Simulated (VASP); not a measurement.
The system is Cs4ErTe.

```
Cs Er Te
1.0
     5.63002   -5.63200    0.00000
     5.63002    5.63200    0.00000
     0.00000    0.00000    4.99325
Cs Er Te
4 1 1
Direct
  0.20730 0.20730 0.50000
  0.69224 0.30776 0.00000
  0.30776 0.69224 0.00000
  0.79270 0.79270 0.50000
  0.00000 0.00000 0.00000
  0.50000 0.50000 0.50000
```

The cell was generated, and may not be a known phase.

```yaml
Program: VASP 6.6.1
Task: relaxation of cell and atoms
Functional: PBE
Potentials_or_basis: VASP PAW PBE potentials, release 64 (Cs_sv, Er_3, Te), 4f in core
Cutoff: 500 eV
k_mesh: 2 × 2 × 3
Occupations: gaussian, width 0.2 eV
Spin: no spin polarisation
```

At the start: pressure 5.6 GPa; volume 52.78 Å³/atom.

**Question.** How do energy, volume and symmetry change on relaxing?

**Answer.** Over 13 steps the energy falls by 407.3 meV/atom and the volume is 87.52 Å³/atom (+65.8 %); space group Cmmm (No. 65, to 0.1 Å) before and after.

The path:
| step | energy change (eV) | largest force (eV/Å) | pressure (GPa) | volume (Å³) |
| --- | --- | --- | --- | --- |
| 1 | 0.0000 | 0.6314 | 5.63 | 316.65 |
| 2 | -1.7824 | 0.4198 | 1.27 | 409.41 |
| 3 | -2.0019 | 0.4454 | 0.44 | 451.91 |
| 4 | -1.9588 | 0.4853 | -0.42 | 545.51 |
| 5 | -2.0456 | 0.4506 | -0.05 | 493.60 |
| 6 | -2.0469 | 0.4506 | 0.00 | 488.13 |
| 7 | -2.1043 | 0.4265 | -0.01 | 490.99 |
| 8 | -2.2472 | 0.3540 | -0.03 | 499.12 |
| 9 | -2.3997 | 0.2073 | 0.03 | 513.11 |
| 10 | -2.4106 | 0.1919 | 0.08 | 517.30 |
| 11 | -2.4297 | 0.1143 | -0.08 | 531.18 |
| 12 | -2.4301 | 0.1077 | -0.10 | 533.19 |
| 13 | -2.4438 | 0.0715 | -0.03 | 525.11 |

Final structure:
```cif
data_structure
_symmetry_space_group_name_H-M 'P 1'
_symmetry_Int_Tables_number 1
_cell_length_a 10.1630
_cell_length_b 10.1630
_cell_length_c 5.0877
_cell_angle_alpha 90.000
_cell_angle_beta 90.000
_cell_angle_gamma 92.182
_cell_volume 525.11
loop_
_atom_site_label
_atom_site_type_symbol
_atom_site_fract_x
_atom_site_fract_y
_atom_site_fract_z
_atom_site_occupancy
Cs1 Cs 0.23860 0.23860 0.50000 1
Cs2 Cs 0.68021 0.31979 0.00000 1
Cs3 Cs 0.31979 0.68021 0.00000 1
Cs4 Cs 0.76140 0.76140 0.50000 1
Er1 Er 0.00000 0.00000 0.00000 1
Te1 Te 0.50000 0.50000 0.50000 1
```

Caveat: the k points lie up to 0.41 Å⁻¹ apart in the final cell, too coarse for converged energies and pressures of a metal; the volume moved by over 15 % at a fixed basis, so the end points are rough; the relaxation stopped at a loose force limit of 0.08 eV/Å, so its end isn't a converged minimum.

Time and hardware: the PBE cell relaxation behind this (6 atoms in its input) took 7 min of wall time on one MPI rank of Intel Xeon 6975P-C (Granite Rapids). The command was `mpirun -np 1 vasp_std > vasp.out`. The host was shared with other jobs.
